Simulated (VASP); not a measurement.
Write the native input for VASP 6.6.1 that does the following.

```
Task                   : single point
Functional             : PBE
Dispersion             : D3(BJ)
Potentials or basis    : VASP PAW PBE potentials, release 64 (Ti_sv, P)
Cutoff                 : 400 eV
k mesh                 : 15 × 15 × 1
Occupations            : tetrahedron
Spin                   : no spin polarisation
Dipole correction      : yes
Further INCAR settings : ALGO = Normal; EDIFF = 1e-06; NBANDS = 25; NELMDL = -8
```

The structure of TiP lies in POSCAR:

```
TiP
1.0
    4.0589249563     -0.0000002876      0.0000000000
   -2.0294622291      3.5151322680      0.0000000000
    0.0000000000      0.0000000000     31.3600000000
Ti P
2 2
Direct
    0.0000000000      0.0000000000      0.2553306853
    0.6666666667      0.3333333333      0.3186489066
    0.6666666667      0.3333333333      0.2399380824
    0.0000000000      0.0000000000      0.3340415094
```

One way to write it, as run:

INCAR

```
PREC     = Accurate       # precision mode
ENCUT    = 400            # plane-wave cutoff, eV
EDIFF    = 1E-6           # SCF threshold, eV
ISMEAR   = -5             # smearing method
SIGMA    = 0.1            # smearing width, eV
LREAL    = F              # projectors in reciprocal space
LASPH    = T              # aspherical terms in the spheres
NELM     = 120            # most SCF steps
ALGO     = Normal         # electronic algorithm
ISIF     = 2              # what is computed and relaxed
LWAVE    = F              # write WAVECAR
LCHARG   = F              # write CHGCAR
LDIPOL   = T            
IDIPOL   = 3            
DIPOL    = 0.5 0.5 0.287
GGA      = PE             # functional
IVDW     = 12             # dispersion correction
NBANDS   = 25             # bands
GGA_COMPAT= F            
NELMDL   = -8
```

KPOINTS

```
regular mesh
0
Gamma
  15 15 1
```

Potentials or basis: VASP PAW PBE potentials, release 64 (Ti_sv, P).

The run is started by

```console
$ cat potpaw_PBE.64/Ti_sv/POTCAR potpaw_PBE.64/P/POTCAR > POTCAR
$ mpirun -np 1 vasp_std > vasp.out
```

It gave:

```json
{
  "Largest force": "0.014 eV/Å",
  "Band gap on the k mesh": "zero (bands 17 and 18 overlap by 0.55 eV)",
  "Dispersion energy per atom": "-0.279 eV"
}
```

Caveat: tetrahedron occupations give inexact forces and stress in metals.

Run time: 3.9 min on 1 thread of Intel(R) Xeon(R) 6975P-C (Granite Rapids) (shared host), peak memory 0.51 GiB.
